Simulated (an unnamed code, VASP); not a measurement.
Pd: VASP beside the unnamed code

```xyz
8
Lattice="4.9712 0.0000 0.0000 0.0000 4.9712 0.0000 0.0000 0.0000 4.9712" Properties=species:S:1:pos:R:3 pbc="T T T"
Pd    0.0000    0.0000    4.9712
Pd    2.4856    2.4856    2.4856
Pd    1.2428    0.0000    2.4856
Pd    3.7284    0.0000    2.4856
Pd    2.4856    1.2428    4.9712
Pd    2.4856    3.7284    4.9712
Pd    4.9712    2.4856    1.2428
Pd    4.9712    2.4856    3.7284
```

Alike in both runs: functional r2SCAN; k mesh 5 × 5 × 5; occupations fermi-dirac, width 0.1 eV; no spin polarisation.

The unnamed code relaxed the structure, and its values are those at the end. VASP's run is a single point on that final structure, the one shown.

|  | VASP | unnamed code |
| --- | --- | --- |
| version | VASP 6.6.1 | unnamed code |
| potentials or method | VASP PAW PBE potentials, release 64 (Pd) | plane waves (500 eV) with PAW, scalar-relativistic |
| plane-wave cutoff (eV) | 520 | 500 |
| valence electrons in the cell | 80 | 144 |

VASP gave:

| Item | Value |
| --- | --- |
| pressure (GPa) | 0.6 |

Problem. What did the unnamed code give for the same quantities?

Solution. Pressure (GPa): 0.0.

VASP's potentials were made for PBE, not for r2SCAN. VASP's potentials hold 80 valence electrons a cell and the unnamed code's 144, so a difference there can come from the potentials and not from the codes.
